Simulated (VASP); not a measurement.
Here is a VASP 6.6.1 calculation.

INCAR

```
SYSTEM = W
PREC = Accurate
ENCUT = 500
EDIFF = 1E-6
ISMEAR = 0
SIGMA = 0.1
LREAL = .FALSE.
LASPH = .TRUE.
NELM = 120
ALGO = Normal
ISIF = 2
LWAVE = .FALSE.
LCHARG = .FALSE.
GGA = PE
IVDW = 12
NBANDS = 13
GGA_COMPAT = .FALSE.
```

The input KPOINTS:

```
Automatic mesh
0
G
  18 18 18
  0 0 0
```

Contents of POSCAR:

```
W
1.0
   -1.5797573803      1.5797573803      1.5797573803
    1.5797573803     -1.5797573803      1.5797573803
    1.5797573803      1.5797573803     -1.5797573803
W
1
Direct
    0.0000000000      0.0000000000      0.0000000000
```

Potentials or basis: VASP PAW PBE potentials, release 64 (W_sv).

Run with:

```sh
$ cat potpaw_PBE.64/W_sv/POTCAR > POTCAR
$ mpirun -np 1 vasp_std > vasp.out
```

**Question.** Predict the dispersion energy per atom.

**Answer.** -0.699 eV.

**Question.** Predict the pressure.

**Answer.** 0.5 GPa.

**Question.** Predict the band gap on the k mesh.

**Answer.** Zero (bands 7 and 8 overlap by 6.44 eV).

Caveat: spin-orbit coupling is left out, which moves the levels of the heavy elements.

Cost: the PBE+D3(BJ) single point behind this took 25 s (wall time) on one MPI rank of Intel Xeon 8481C. The host was shared with other jobs, which can slow a run.
